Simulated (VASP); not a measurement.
# GaMoS2N (an interface model) in VASP: single point with HSE06

Aim: the single point of GaMoS2N (an interface model) with HSE06.

Program: VASP 6.6.1. These are calculated values, not measurements. Logs are shortened: lines on timing, memory, paths and dates and some standing lists are left out, and cuts for length are marked.

## (1) The cell of the first run

The cell holds layers of an interface, 5 atoms: a = 3.151 Å, b = 3.151 Å, c = 21.320 Å, α = 90.00°, β = 90.00°, γ = 120.00°.

## (2) Single point, HSE06

POSCAR

```
GaMoS2N
1.0
    3.1513997413      0.0000000000      0.0000000000
   -1.5756998707      2.7291922334      0.0000000000
    0.0000000000      0.0000000000     21.3200000000
S Mo Ga N
2 1 1 1
Direct
    0.6666666667      0.3333333333      0.3571962201
    0.6666666667      0.3333333333      0.5028080973
    0.3333333333      0.6666666667      0.4300294406
    0.3333333333      0.6666666667      0.6398035217
    0.0000000000      0.0000000000      0.6414572795
```

INCAR.step1

```
ALGO = Normal
DIPOL = 0.5 0.5 0.514
EDIFF = 1E-5
ENCUT = 520
GGA = PE
GGA_COMPAT = False
IDIPOL = 3
ISIF = 2
ISMEAR = 0
LASPH = True
LCHARG = False
LDIPOL = True
LREAL = False
LWAVE = True
NBANDS = 30
NELM = 120
NELMDL = -8
PREC = Accurate
SIGMA = 0.04
```

INCAR.step2

```
ALGO = Normal
DIPOL = 0.5 0.5 0.514
EDIFF = 1E-6
ENCUT = 520
GGA = PE
GGA_COMPAT = False
HFSCREEN = 0.2079
IDIPOL = 3
ISIF = 2
ISMEAR = 0
ISTART = 1
LASPH = True
LCHARG = False
LDIPOL = True
LHFCALC = True
LREAL = False
LWAVE = False
NBANDS = 30
NELM = 120
PREC = Accurate
PRECFOCK = Normal
SIGMA = 0.04
```

KPOINTS

```
k-points
0
Gamma
  6 6 1
```

Potentials or basis: VASP PAW PBE potentials, release 64 (S, Mo_sv, Ga_d, N).

Started as:

```console
$ cat potpaw_PBE.64/S/POTCAR potpaw_PBE.64/Mo_sv/POTCAR potpaw_PBE.64/Ga_d/POTCAR potpaw_PBE.64/N/POTCAR > POTCAR
$ cp INCAR.step1 INCAR
$ mpirun -np 1 vasp_std > vasp.out
$ cp INCAR.step2 INCAR
$ mpirun -np 1 vasp_std > vasp.out
```

OUTCAR:

```text
EDIFF = 1E-6
   ENCUT = 520
   GGA = PE
   HFSCREEN = 0.2079
   ISIF = 2
   ISMEAR = 0
   ISTART = 1
   LASPH = True
   LHFCALC = True
   LREAL = False
   NELM = 120
   PREC = Accurate
   PRECFOCK = Normal

 ion  position               nearest neighbor table
   1  0.667  0.333  0.357-   3 2.39   3 2.39   3 2.39
   2  0.667  0.333  0.503-   3 2.39   3 2.39   3 2.39
   3  0.333  0.667  0.430-   2 2.39   2 2.39   2 2.39   1 2.39   1 2.39   1 2.39
   4  0.333  0.667  0.640-   5 1.82   5 1.82   5 1.82
   5  0.000  0.000  0.641-   4 1.82   4 1.82   4 1.82

  LATTYP: Found a hexagonal cell.
 ALAT       =     3.1513997413
 C/A-ratio  =     6.7652477471

  Lattice vectors:

 A1 = (   3.1513997413,   0.0000000000,   0.0000000000)
 A2 = (  -1.5756998707,   2.7291922334,   0.0000000000)
 A3 = (   0.0000000000,   0.0000000000,  21.3200000000)

Analysis of symmetry for initial positions (statically):
=====================================================================
 Subroutine PRICEL returns:
 Original cell was already a primitive cell.

 Routine SETGRP: Setting up the symmetry group for a
 hexagonal supercell.

 Subroutine GETGRP returns: Found  6 space group operations
 (whereof  6 operations were pure point group operations)
 out of a pool of 24 trial point group operations.

The static configuration has the point symmetry C_3v.

Analysis of symmetry for dynamics (positions and initial velocities):
=====================================================================
 Subroutine PRICEL returns:
 Original cell was already a primitive cell.

 Routine SETGRP: Setting up the symmetry group for a
 hexagonal supercell.

 Subroutine GETGRP returns: Found  6 space group operations
 (whereof  6 operations were pure point group operations)
 out of a pool of 24 trial point group operations.

The dynamic configuration has the point symmetry C_3v.

 Subroutine INISYM returns: Found  6 space group operations
 (whereof  6 operations are pure point group operations),
 and found     1 'primitive' translations

----------------------------------------------------------------------------------------

                                     Primitive cell

  volume of cell :     183.3685

  direct lattice vectors                    reciprocal lattice vectors
     3.151399741  0.000000000  0.000000000     0.317319313  0.183204391  0.000000000
    -1.575699871  2.729192233  0.000000000     0.000000000  0.366408781  0.000000000
     0.000000000  0.000000000 21.320000000     0.000000000  0.000000000  0.046904315

  length of vectors
     3.151399741  3.151399741 21.320000000     0.366408781  0.366408781  0.046904315

  position of ions in fractional coordinates (direct lattice)
     0.666666667  0.333333333  0.357196220
     0.666666667  0.333333333  0.502808097
     0.333333333  0.666666667  0.430029441
     0.333333333  0.666666667  0.639803522
     0.000000000  0.000000000  0.641457280

  ion indices of the primitive-cell ions
   primitive index   ion index
                 1           1
                 2           2
                 3           3
                 4           4
                 5           5

----------------------------------------------------------------------------------------

 KPOINTS: k-points

Automatic generation of k-mesh.
 Grid dimensions read from file:
 generate k-points for:    6    6    1

 Generating k-lattice:

  Cartesian coordinates                     Fractional coordinates (reciprocal lattice)
     0.052886552  0.030534065  0.000000000     0.166666667 -0.000000000  0.000000000
     0.000000000  0.061068130  0.000000000     0.000000000  0.166666667  0.000000000
     0.000000000  0.000000000  0.046904315     0.000000000  0.000000000  1.000000000

  Length of vectors
     0.061068130  0.061068130  0.046904315

  Shift w.r.t. Gamma in fractional coordinates (k-lattice)
     0.000000000  0.000000000  0.000000000

 Subroutine IBZKPT returns following result:
 ===========================================

 Found      7 irreducible k-points:

 Following reciprocal coordinates:
            Coordinates               Weight
  0.000000  0.000000  0.000000      1.000000
  0.166667  0.000000  0.000000      6.000000
  0.333333  0.000000  0.000000      6.000000
  0.500000  0.000000  0.000000      3.000000
  0.166667  0.166667  0.000000      6.000000
  0.333333  0.166667  0.000000     12.000000
  0.333333  0.333333  0.000000      2.000000
   k-points           NKPTS =      7   k-points in BZ     NKDIM =     36   number of bands    NBANDS=     30
   number of dos      NEDOS =    301   number of ions     NIONS =      5
   total plane-waves  NPLWV =  92160
   dimension x,y,z NGX =    24 NGY =   24 NGZ =  160
   dimension x,y,z NGXF=    48 NGYF=   48 NGZF=  320
   ions per type =               2   1   1   1
   NGX,Y,Z   is equivalent  to a cutoff of  12.66, 12.66, 12.48 a.u.
   NGXF,Y,Z  is equivalent  to a cutoff of  25.32, 25.32, 24.95 a.u.
 SYSTEM =  unknown system
   PREC   = accura    normal or accurate (medium, high low for compatibility)
   ISTART =      1    job   : 0-new  1-cont  2-samecut
   ICHARG =      0    charge: 1-file 2-atom 10-const
   ISPIN  =      1    spin polarized calculation?
   LNONCOLLINEAR =      F non collinear calculations
   LSORBIT =      F    spin-orbit coupling
   LASPH  =      T    aspherical Exc in radial PAW
   ENCUT  =  520.0 eV  38.22 Ry    6.18 a.u.   5.86  5.86 39.64*2*pi/ulx,y,z
   NELM   =    120;   NELMIN=  2; NELMDL=  0     # of ELM steps
   EDIFF  = 0.1E-05   stopping-criterion for ELM
   LREAL  =      F    real-space projection
   EDIFFG = 0.1E-04   stopping-criterion for IOM
   NSW    =      0    number of steps for IOM
   IBRION =     -1    ionic relax: 0-MD 1-quasi-New 2-CG
   NFREE  =      0    steps in history (QN), initial steepest desc. (CG)
   ISIF   =      2    stress and relaxation
   ISYM   =      3    0-nonsym 1-usesym 2-fastsym
   POTIM  = 0.5000    time-step for ionic-motion
   TEBEG  =    0.0;   TEEND  =   0.0 temperature during run
   PSTRESS=    0.0 pullay stress
   NELECT =      44.0000    total number of electrons
   NUPDOWN=      -1.0000    fix difference up-down
   EMIN   =  10.00;   EMAX   =-10.00  energy-range for DOS
   EFERMI =   0.00;   METHOD = LEGACY
   ISMEAR =     0;   SIGMA  =   0.04  broadening in eV -4-tet -1-fermi 0-gaus
   EFERMI_NEDOS =   21; number of points for ismear=-14 and -15
   IALGO  =     38    algorithm
   IMIX   =      1    mixing-type and parameters
     AMIX     =   0.40;   BMIX     =  1.00
     AMIX_MAG =   1.60;   BMIX_MAG =  1.00
  volume/ion in A,a.u.               =      36.67       247.49
  Fermi-wavevector in a.u.,A,eV,Ry     =   1.017304  1.922426 14.080772  1.034908
  Thomas-Fermi vector in A             =   2.150697
   LORBIT       =      0    0 simple, 1 ext, 2 COOP (PROOUT), +10 PAW based schemes
   GGA     = PE    functional components
   LHFCALC =     T    Hartree Fock is set to
   PRECFOCK=normal    Normal, Fast or Accurate (Low or Medium for compatibility)
   ENCUT4O =  -1.0   cutoff for four orbital integrals eV
   NKREDX  =     1    reduce k-point grid by
   NKREDY  =     1    reduce k-point grid by
   NKREDZ  =     1    reduce k-point grid by
   AEXX    =    0.2500 exact exchange contribution
   HFSCREEN=    0.2079 screening length (either q_TF or 0.3 A-1)
   HFSCREENC=   0.2079 screening length for correlation (either q_TF or 0.3 A-1)
   ENCUTFOCK=  -1.0 apply spherical cutoff to Coloumb kernel
   IVDW    =     0    specifies the selected vdW correction
   LEPSILON=     F    determine dielectric tensor
   LRPA    =     F    only Hartree local field effects (RPA)
 non-spin polarized calculation
 Gauss-broadening in eV      SIGMA  =   0.04
  energy-cutoff  :      520.00
  volume of cell :      183.37
 maximum number of plane-waves:      4956
 NGX is ok and might be reduce to    24
  NGX = 18; NGY = 18; NGZ =126

 number of electron      44.0000008 magnetization

 dipolmoment           0.000000      0.000000     -0.007916 electrons x Angstroem

 Free energy of the ion-electron system (eV)
  ---------------------------------------------------
  ext. energy  EPLUGINS =         0.00000000
  ---------------------------------------------------
  free energy    TOTEN  =       -40.07274438 eV

  energy without entropy =      -40.07274438  energy(sigma->0) =      -40.07274438

 E-fermi :  -0.9029     XC(G=0):  -4.3063

 val. band max:       -1.1094839555   @ k =   0.3333   0.3333   0.0000
 cond. band min:       0.9160454766   @ k =   0.3333   0.3333   0.0000
 fundamental gap:      2.0255294321
 Fermi energy:        -0.9028979076

 k-point     1 :       0.0000    0.0000    0.0000
  band No.  band energies     occupation
      1     -66.1513      2.00000
      2     -38.9065      2.00000
      3     -38.6210      2.00000
      4     -38.6210      2.00000
      5     -18.3530      2.00000
      6     -17.1927      2.00000
[... 22 lines left out ...]
     29       5.0394      0.00000
     30       5.7963      0.00000

 k-point     2 :       0.1667    0.0000    0.0000
  band No.  band energies     occupation
      1     -66.1385      2.00000
      2     -38.8814      2.00000
      3     -38.7491      2.00000
      4     -38.6501      2.00000
      5     -18.1533      2.00000
      6     -16.7417      2.00000
[... 22 lines left out ...]
     29       5.7330      0.00000
     30       6.3918      0.00000

 k-point     3 :       0.3333    0.0000    0.0000
  band No.  band energies     occupation
      1     -66.1129      2.00000
      2     -38.9984      2.00000
      3     -38.8306      2.00000
      4     -38.7078      2.00000
      5     -17.8418      2.00000
      6     -16.4708      2.00000
[... 22 lines left out ...]
     29       6.6636      0.00000
     30       7.3264      0.00000

 k-point     4 :       0.5000    0.0000    0.0000
  band No.  band energies     occupation
      1     -66.1000      2.00000
      2     -39.1200      2.00000
      3     -38.8049      2.00000
      4     -38.7365      2.00000
      5     -17.7438      2.00000
      6     -16.4180      2.00000
[... 22 lines left out ...]
     29       6.4075      0.00000
     30       7.5364      0.00000

 k-point     5 :       0.1667    0.1667    0.0000
  band No.  band energies     occupation
      1     -66.1193      2.00000
      2     -38.9131      2.00000
      3     -38.8435      2.00000
      4     -38.7178      2.00000
      5     -17.8992      2.00000
      6     -16.5208      2.00000
[... 22 lines left out ...]
     29       6.5634      0.00000
     30       7.0754      0.00000

 k-point     6 :       0.3333    0.1667    0.0000
  band No.  band energies     occupation
      1     -66.1000      2.00000
      2     -39.0569      2.00000
      3     -38.8052      2.00000
      4     -38.8018      2.00000
      5     -17.7162      2.00000
      6     -16.4649      2.00000
[... 22 lines left out ...]
     29       7.2679      0.00000
     30       8.1206      0.00000

 k-point     7 :       0.3333    0.3333    0.0000
  band No.  band energies     occupation
      1     -66.0936      2.00000
      2     -38.9878      2.00000
      3     -38.9479      2.00000
      4     -38.7925      2.00000
      5     -17.6471      2.00000
      6     -16.4727      2.00000
[... 22 lines left out ...]
     29       7.5542      0.00000
     30       8.4254      0.00000

------------------------ aborting loop because EDIFF is reached ----------------------------------------

 vacuum level on the upper side and lower side of the slab       (xc-potential included)        -0.085        -0.174

  FORCE on cell =-STRESS in cart. coord.  units (eV):
  Direction    XX          YY          ZZ          XY          YZ          ZX
  --------------------------------------------------------------------------------------
  -------------------------------------------------------------------------------------
  Total        1.1181606      1.1181606      0.3717592     -0.0000000      0.0000000     -0.0000000
  in kB        9.7698963      9.7698963      3.2482353     -0.0000000      0.0000000     -0.0000000
  external PRESSURE =       7.5960093 kB  Pullay stress =       0.0000000 kB

 VOLUME and BASIS-vectors are now :
 -----------------------------------------------------------------------------
  energy-cutoff  :      520.00
  volume of cell :      183.37
      direct lattice vectors                 reciprocal lattice vectors
     3.151399741  0.000000000  0.000000000     0.317319313  0.183204391  0.000000000
    -1.575699871  2.729192233  0.000000000     0.000000000  0.366408781  0.000000000
     0.000000000  0.000000000 21.320000000     0.000000000  0.000000000  0.046904315

 POSITION                                       TOTAL-FORCE (eV/Angst)
 -----------------------------------------------------------------------------------
      1.57570      0.90973      7.61542         0.000000      0.000000      0.125818
      1.57570      0.90973     10.71987         0.000000      0.000000     -0.318357
     -0.00000      1.81946      9.16823         0.000000      0.000000     -0.054867
     -0.00000      1.81946     13.64061         0.000000      0.000000      0.240221
      0.00000      0.00000     13.67587        -0.000000     -0.000000      0.007185
 -----------------------------------------------------------------------------------
    total drift:                               -0.000005      0.000004      0.003073

  FREE ENERGIE OF THE ION-ELECTRON SYSTEM (eV)
  ---------------------------------------------------
  free  energy   TOTEN  =       -40.0727443814 eV

  energy  without entropy=      -40.0727443814  energy(sigma->0) =      -40.07274438

 vacuum level on the upper side and lower side of the slab         4.909         4.816
```

Wall time 1.6 h (1 thread of Intel Xeon Platinum 8375C at 2.90GHz (Ice Lake), shared host); peak memory 0.48 GiB.

What came out:

```
Free energy            : -40.0727 eV
Largest force          : 0.318 eV/Å
Band gap on the k mesh : 2.03 eV
```

Forces on the atoms (eV/Å):
```
S    0.000  0.000  0.126
S    0.000  0.000 -0.318
Mo   0.000  0.000 -0.055
Ga   0.000  0.000  0.240
N    0.000  0.000  0.007
```

Levels at points of the mesh, in eV from the valence-band top:
```csv
k point,band 20,band 21,band 22,band 23,band 24,band 25
"(0.00, 0.00, 0.00)",-0.25,-0.25,-0.14,3.37,3.37,3.63
"(0.50, 0.00, 0.00)",-1.38,-1.10,-0.42,2.80,3.37,4.34
```

Caveat: the PAW data sets were made with another functional, which shifts forces and pressure a little.
